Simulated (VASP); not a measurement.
# Al2O3 (R-3c) in VASP: vibrations by perturbation theory with PBE

Aim: the vibrations by perturbation theory of Al2O3 with PBE.

Everything below comes from runs of VASP 6.6.1. Logs are shortened: lines on timing, memory, paths and dates and some standing lists are left out, and cuts for length are marked.

## Step 1: The cell of the first run

The structure is trigonal, space group R-3c (No. 167). The conventional cell has a = 4.808 Å, b = 4.808 Å, c = 13.121 Å, α = 90.00°, β = 90.00°, γ = 120.00°. Within 2.5 Å of Al (site symmetry 3) lie 6 O at 1.87 to 1.99 Å. Within 2.9 Å of O (site symmetry 2) lie 4 Al at 1.87 to 1.99 Å and 12 O at 2.55 to 2.90 Å.

## Step 2: Vibrations by perturbation theory, PBE

Contents of INCAR:

```
SYSTEM = Al2O3
PREC = Accurate ; ENCUT = 520
EDIFF = 1E-8 ; ISMEAR = 0
SIGMA = 0.01 ; LREAL = .FALSE.
LASPH = .TRUE. ; NELM = 80
ALGO = Normal ; ISIF = 2
LWAVE = .FALSE. ; LCHARG = .TRUE.
GGA = PE ; NBANDS = 35
IBRION = 8 ; NSW = 1
LEPSILON = .TRUE. ; KPAR = 2
```

Contents of KPOINTS:

```
regular mesh
0
G
  6 6 6
  0 0 0
```

Contents of POSCAR:

```
Al2O3
1.0
    2.4039939036      1.3879465274      4.3738239967
   -2.4039939036      1.3879465274      4.3738239967
    0.0000000000     -2.7758930548      4.3738239967
Al O
4 6
Direct
    0.3521266556      0.3521266556      0.3521266556
    0.1478733444      0.1478733444      0.1478733444
    0.6478733444      0.6478733444      0.6478733444
    0.8521266556      0.8521266556      0.8521266556
    0.5561568599      0.9438431401      0.2500000000
    0.2500000000      0.5561568599      0.9438431401
    0.9438431401      0.2500000000      0.5561568599
    0.4438431401      0.0561568599      0.7500000000
    0.7500000000      0.4438431401      0.0561568599
    0.0561568599      0.7500000000      0.4438431401
```

Potentials or basis: VASP PAW PBE potentials, release 64 (Al, O).

Command:

```
$ cat potpaw_PBE.64/Al/POTCAR potpaw_PBE.64/O/POTCAR > POTCAR
$ mpirun -np 2 vasp_std > vasp.out
```

OUTCAR:

```text
SYSTEM = Al2O3
   PREC = Accurate
   ENCUT = 520
   EDIFF = 1E-8
   ISMEAR = 0
   LREAL = .FALSE.
   LASPH = .TRUE.
   NELM = 80
   ISIF = 2
   GGA = PE
   IBRION = 8
   NSW = 1
   LEPSILON = .TRUE.

 ion  position               nearest neighbor table
   1  0.352  0.352  0.352-  10 1.87   8 1.87   9 1.87   5 1.99   7 1.99   6 1.99   2 2.68   3 2.82
                             3 2.82   3 2.82   2 3.25   2 3.25   2 3.25
   2  0.148  0.148  0.148-   9 1.87   8 1.87  10 1.87   5 1.99   7 1.99   6 1.99   1 2.68   4 2.82
                             4 2.82   4 2.82   1 3.25   1 3.25   1 3.25
   3  0.648  0.648  0.648-   7 1.87   5 1.87   6 1.87   8 1.99   9 1.99  10 1.99   4 2.68   1 2.82
                             1 2.82   1 2.82   4 3.25   4 3.25   4 3.25
   4  0.852  0.852  0.852-   6 1.87   5 1.87   7 1.87   8 1.99   9 1.99  10 1.99   3 2.68   2 2.82
                             2 2.82   2 2.82   3 3.25   3 3.25   3 3.25
   5  0.556  0.944  0.250-   3 1.87   4 1.87   1 1.99   2 1.99
   6  0.250  0.556  0.944-   4 1.87   3 1.87   1 1.99   2 1.99
   7  0.944  0.250  0.556-   3 1.87   4 1.87   1 1.99   2 1.99
   8  0.444  0.056  0.750-   1 1.87   2 1.87   3 1.99   4 1.99
   9  0.750  0.444  0.056-   2 1.87   1 1.87   3 1.99   4 1.99
  10  0.056  0.750  0.444-   1 1.87   2 1.87   3 1.99   4 1.99

  LATTYP: Found a trigonal (rhomboedric) cell.
 ALAT       =     5.1803396226
 COS(alpha) =     0.5692946626

  Lattice vectors:

 A1 = (   2.4039939036,   1.3879465274,   4.3738239967)
 A2 = (  -2.4039939036,   1.3879465274,   4.3738239967)
 A3 = (   0.0000000000,  -2.7758930548,   4.3738239967)

[... 1297 lines left out ...]
  3Y     0.000021    4.894405    0.000000   -2.267282    2.264699   -0.000000    0.000200  -18.202611    0.000000    1.281742   -0.428115    0.000000   -1.144699    3.020465   -1.675992    1.215849    3.734731    1.723616    0.654148    1.333304   -0.047624    0.359963    1.369875   -0.077556    0.159752    0.769949    0.182037   -0.259694    1.243300   -0.104480
  3Z     0.000000    0.000000   -4.522343    0.000000    0.000000    4.848224    0.000000    0.000000  -16.986192    0.000000    0.000000    8.380672    1.086249   -1.391652    1.924896    0.662081    1.636545    1.924896   -1.748331   -0.244893    1.924896    0.148863   -0.073869    0.834984   -0.010459    0.165854    0.834984   -0.138404   -0.091985    0.834984
  4X     2.264699   -2.267282    0.000000    4.894405    0.000021    0.000000   -0.428115    1.281742   -0.000000  -18.202611    0.000200    0.000000    2.371868    1.628231   -1.022625    4.059029   -0.170616    1.962764    1.657602   -0.732317   -0.940139    0.885541   -0.186616   -0.165421    1.012116    0.433041    0.149876    1.485467    0.013596    0.015545
  4Y     2.267282    2.264699    0.000000   -0.000021    4.894405    0.000000   -1.281742   -0.428115    0.000000   -0.000200  -18.202611    0.000000    1.144699    3.020465   -1.675992   -0.654148    1.333304   -0.047624   -1.215849    3.734731    1.723616   -0.359963    1.369875   -0.077556    0.259694    1.243300   -0.104480   -0.159752    0.769949    0.182037
  4Z     0.000000   -0.000000    4.848224    0.000000    0.000000   -4.522343    0.000000    0.000000    8.380672    0.000000    0.000000  -16.986192   -1.086249   -1.391652    1.924896    1.748331   -0.244893    1.924896   -0.662081    1.636545    1.924896   -0.148863   -0.073869    0.834984    0.138404   -0.091985    0.834984    0.010459    0.165854    0.834984
  5X     0.887374    0.362302    0.139660    0.887374   -0.362302   -0.139660    2.369896   -1.143662    1.078869    2.369896    1.143662   -1.078869  -16.709230    0.000000    0.000000    4.435946   -1.283703    0.300943    4.435946    1.283703   -0.300943   -0.294953    0.000000    0.000000    0.808876   -0.284279   -1.776132    0.808876    0.284279    1.776132
  5Y     0.186863    1.367103   -0.074383   -0.186863    1.367103   -0.074383   -1.624435    3.024499   -1.389208    1.624435    3.024499   -1.389208    0.000000  -17.483153    5.123357   -1.452768    2.853890   -0.133045    1.452768    2.853890   -0.133045    0.000000    2.032082   -3.518114   -0.291467    0.480044    0.794015    0.291467    0.480044    0.794015
  5Z     0.163768   -0.074983    0.834286   -0.163768   -0.074983    0.834286    1.023662   -1.675255    1.928451   -1.023662   -1.675255    1.928451   -0.000000    5.122476  -14.541900    0.266131   -0.193396   -0.505873   -0.266131   -0.193396   -0.505873    0.000000   -3.519024    4.396402   -1.576787    1.141908    2.815885    1.576787    1.141908    2.815885
  6X     1.484966    0.158157   -0.005413    1.009375    0.257300    0.134247    1.662227    1.215862    0.663655    4.059470   -0.648959    1.742524    4.434330   -1.453701    0.265692  -17.289673   -0.335119   -4.436958    2.064477    0.083600   -0.035251    0.811557   -0.289919   -1.575703    1.450324    1.007636    3.046776    0.312947    0.005142    0.200429
  6Y    -0.017282    0.769511    0.158141    0.432739    1.245101   -0.083758    0.735089    3.732168    1.628932   -0.168187    1.334926   -0.239724   -1.284635    2.855505   -0.194102   -0.335119  -16.902711   -2.561679   -0.085466    5.225358    0.327147   -0.282731    0.477363    1.141168    1.007636    0.286806    1.759057   -0.002046    0.975973   -1.935183
  6Z    -0.016947    0.179319    0.834286    0.146821   -0.104336    0.834286    0.938982    1.724144    1.928451    1.962644   -0.048890    1.928451    0.300552   -0.133778   -0.505873   -4.436194   -2.561238  -14.541900    0.034421    0.327175   -0.505873   -1.777315    0.794583    2.815885    3.047564    1.759512    4.396402   -0.200528   -1.936492    2.815885
  7X     1.009375   -0.257300   -0.134247    1.484966   -0.158157    0.005413    4.059470    0.648959   -1.742524    1.662227   -1.215862   -0.663655    4.434330    1.453701   -0.265692    2.064477   -0.083600    0.035251  -17.289673    0.335119    4.436958    0.811557    0.289919    1.575703    0.312947   -0.005142   -0.200429    1.450324   -1.007636   -3.046776
  7Y    -0.432739    1.245101   -0.083758    0.017282    0.769511    0.158141    0.168187    1.334926   -0.239724   -0.735089    3.732168    1.628932    1.284635    2.855505   -0.194102    0.085466    5.225358    0.327147    0.335119  -16.902711   -2.561679    0.282731    0.477363    1.141168    0.002046    0.975973   -1.935183   -1.007636    0.286806    1.759057
  7Z    -0.146821   -0.104336    0.834286    0.016947    0.179319    0.834286   -1.962644   -0.048890    1.928451   -0.938982    1.724144    1.928451   -0.300552   -0.133778   -0.505873   -0.034421    0.327175   -0.505873    4.436194   -2.561238  -14.541900    1.777315    0.794583    2.815885    0.200528   -1.936492    2.815885   -3.047564    1.759512    4.396402
  8X     2.369896   -1.143662    1.078869    2.369896    1.143662   -1.078869    0.887374    0.362302    0.139660    0.887374   -0.362302   -0.139660   -0.294953    0.000000    0.000000    0.808876   -0.284279   -1.776132    0.808876    0.284279    1.776132  -16.709230    0.000000    0.000000    4.435946   -1.283703    0.300943    4.435946    1.283703   -0.300943
  8Y    -1.624435    3.024499   -1.389208    1.624435    3.024499   -1.389208    0.186863    1.367103   -0.074383   -0.186863    1.367103   -0.074383    0.000000    2.032082   -3.518114   -0.291467    0.480044    0.794015    0.291467    0.480044    0.794015    0.000000  -17.483153    5.123357   -1.452768    2.853890   -0.133045    1.452768    2.853890   -0.133045
  8Z     1.023662   -1.675255    1.928451   -1.023662   -1.675255    1.928451    0.163768   -0.074983    0.834286   -0.163768   -0.074983    0.834286    0.000000   -3.519024    4.396402   -1.576787    1.141908    2.815885    1.576787    1.141908    2.815885   -0.000000    5.122476  -14.541900    0.266131   -0.193396   -0.505873   -0.266131   -0.193396   -0.505873
  9X     1.662227    1.215862    0.663655    4.059470   -0.648959    1.742524    1.484966    0.158157   -0.005413    1.009375    0.257300    0.134247    0.811557   -0.289919   -1.575703    1.450324    1.007636    3.046776    0.312947    0.005142    0.200429    4.434330   -1.453701    0.265692  -17.289673   -0.335119   -4.436958    2.064477    0.083600   -0.035251
  9Y     0.735089    3.732168    1.628932   -0.168187    1.334926   -0.239724   -0.017282    0.769511    0.158141    0.432739    1.245101   -0.083758   -0.282731    0.477363    1.141168    1.007636    0.286806    1.759057   -0.002046    0.975973   -1.935183   -1.284635    2.855505   -0.194102   -0.335119  -16.902711   -2.561679   -0.085466    5.225358    0.327147
  9Z     0.938982    1.724144    1.928451    1.962644   -0.048890    1.928451   -0.016947    0.179319    0.834286    0.146821   -0.104336    0.834286   -1.777315    0.794583    2.815885    3.047564    1.759512    4.396402   -0.200528   -1.936492    2.815885    0.300552   -0.133778   -0.505873   -4.436194   -2.561238  -14.541900    0.034421    0.327175   -0.505873
 10X     4.059470    0.648959   -1.742524    1.662227   -1.215862   -0.663655    1.009375   -0.257300   -0.134247    1.484966   -0.158157    0.005413    0.811557    0.289919    1.575703    0.312947   -0.005142   -0.200429    1.450324   -1.007636   -3.046776    4.434330    1.453701   -0.265692    2.064477   -0.083600    0.035251  -17.289673    0.335119    4.436958
 10Y     0.168187    1.334926   -0.239724   -0.735089    3.732168    1.628932   -0.432739    1.245101   -0.083758    0.017282    0.769511    0.158141    0.282731    0.477363    1.141168    0.002046    0.975973   -1.935183   -1.007636    0.286806    1.759057    1.284635    2.855505   -0.194102    0.085466    5.225358    0.327147    0.335119  -16.902711   -2.561679
 10Z    -1.962644   -0.048890    1.928451   -0.938982    1.724144    1.928451   -0.146821   -0.104336    0.834286    0.016947    0.179319    0.834286    1.777315    0.794583    2.815885    0.200528   -1.936492    2.815885   -3.047564    1.759512    4.396402   -0.300552   -0.133778   -0.505873   -0.034421    0.327175   -0.505873    4.436194   -2.561238  -14.541900

 Eigenvectors and eigenvalues of the dynamical matrix
   1 f  =   21.574123 THz   135.554215 2PiTHz  719.635293 cm-1    89.223365 meV
   2 f  =   21.462186 THz   134.850889 2PiTHz  715.901451 cm-1    88.760428 meV
   3 f  =   21.462186 THz   134.850889 2PiTHz  715.901451 cm-1    88.760428 meV
   4 f  =   19.914542 THz   125.126759 2PiTHz  664.277627 cm-1    82.359892 meV
   5 f  =   18.340950 THz   115.239589 2PiTHz  611.788245 cm-1    75.852041 meV
   6 f  =   18.097154 THz   113.707775 2PiTHz  603.656097 cm-1    74.843784 meV
[... 19 lines left out ...]
  26 f  =   10.788244 THz    67.784536 2PiTHz  359.857083 cm-1    44.616572 meV
  27 f  =    8.595300 THz    54.005861 2PiTHz  286.708336 cm-1    35.547287 meV
  28 f/i=    0.002491 THz     0.015649 2PiTHz    0.083079 cm-1     0.010300 meV
  29 f/i=    0.002491 THz     0.015649 2PiTHz    0.083079 cm-1     0.010300 meV
  30 f/i=    0.004571 THz     0.028721 2PiTHz    0.152478 cm-1     0.018905 meV

 MACROSCOPIC STATIC DIELECTRIC TENSOR IONIC CONTRIBUTION
 ------------------------------------------------------
           6.752017     0.000000    -0.000000
           0.000000     6.752017     0.000000
          -0.000000     0.000000     9.095047
 ------------------------------------------------------

 ELASTIC MODULI CONTR FROM IONIC RELAXATION (kBar)
 Direction    XX          YY          ZZ          XY          YZ          ZX
 --------------------------------------------------------------------------------
 XX        -336.4112    152.1044    120.8375      0.0000    127.3871     -0.0000
 YY         152.1044   -336.4112    120.8375     -0.0000   -127.3871      0.0000
 ZZ         120.8375    120.8375   -175.7681      0.0000      0.0000     -0.0000
 XY           0.0000     -0.0000      0.0000   -244.2682     -0.0000    127.1863
 YZ         127.3871   -127.3871      0.0000     -0.0000   -140.7425      0.0000
 ZX          -0.0000      0.0000     -0.0000    127.1863      0.0000   -139.7005
 --------------------------------------------------------------------------------

 PIEZOELECTRIC TENSOR IONIC CONTR  for field in x, y, z        (C/m^2)
          XX          YY          ZZ          XY          YZ          ZX
  --------------------------------------------------------------------------------
  x    -0.00000     0.00000     0.00000    -0.00000     0.00000     0.00000
  y     0.00000    -0.00000     0.00000     0.00000     0.00000    -0.00000
  z     0.00000    -0.00000     0.00000     0.00000    -0.00000    -0.00000
```

It took 30 min on 2 MPI ranks of Intel Xeon Platinum 8488C (Sapphire Rapids), shared host; peak memory 0.83 GiB.

What came out:

* Electronic dielectric tensor (diagonal): 3.27, 3.27, 3.24
* Born charges (mean of the diagonal): Al +2.97; O -1.98 e
* Highest phonon frequency at Γ, LO-TO splitting left out: 720 cm⁻¹

Phonon frequencies in cm⁻¹ (negative: imaginary):
```csv
q point,frequencies
"(0.000, 0.000, 0.000)",0 0 0 287 360 360 364 364 375 396 408 408 416 416 426 426 512 540 540 551 551 552 577 604 604 612 664 716 716 720
```

Electronic dielectric tensor:
```
3.27 0.00 0.00
0.00 3.27 0.00
0.00 0.00 3.24
```

Born effective charge tensors (e):
atom 1, Al
```
 2.98 -0.03  0.00
 0.03  2.98  0.00
 0.00  0.00  2.95
```
atom 2, Al
```
 2.98  0.03  0.00
-0.03  2.98  0.00
 0.00  0.00  2.95
```
atom 3, Al
```
 2.98 -0.03  0.00
 0.03  2.98  0.00
 0.00  0.00  2.95
```
atom 4, Al
```
 2.98  0.03  0.00
-0.03  2.98  0.00
 0.00  0.00  2.95
```
atom 5, O
```
-2.09  0.00  0.00
 0.00 -1.89  0.27
 0.00  0.36 -1.97
```
atom 6, O
```
-1.94  0.09 -0.23
 0.09 -2.04 -0.13
-0.31 -0.18 -1.97
```
atom 7, O
```
-1.94 -0.09  0.23
-0.09 -2.04 -0.13
 0.31 -0.18 -1.97
```
atom 8, O
```
-2.09  0.00  0.00
 0.00 -1.89  0.27
 0.00  0.36 -1.97
```
atom 9, O
```
-1.94  0.09 -0.23
 0.09 -2.04 -0.13
-0.31 -0.18 -1.97
```
atom 10, O
```
-1.94 -0.09  0.23
-0.09 -2.04 -0.13
 0.31 -0.18 -1.97
```
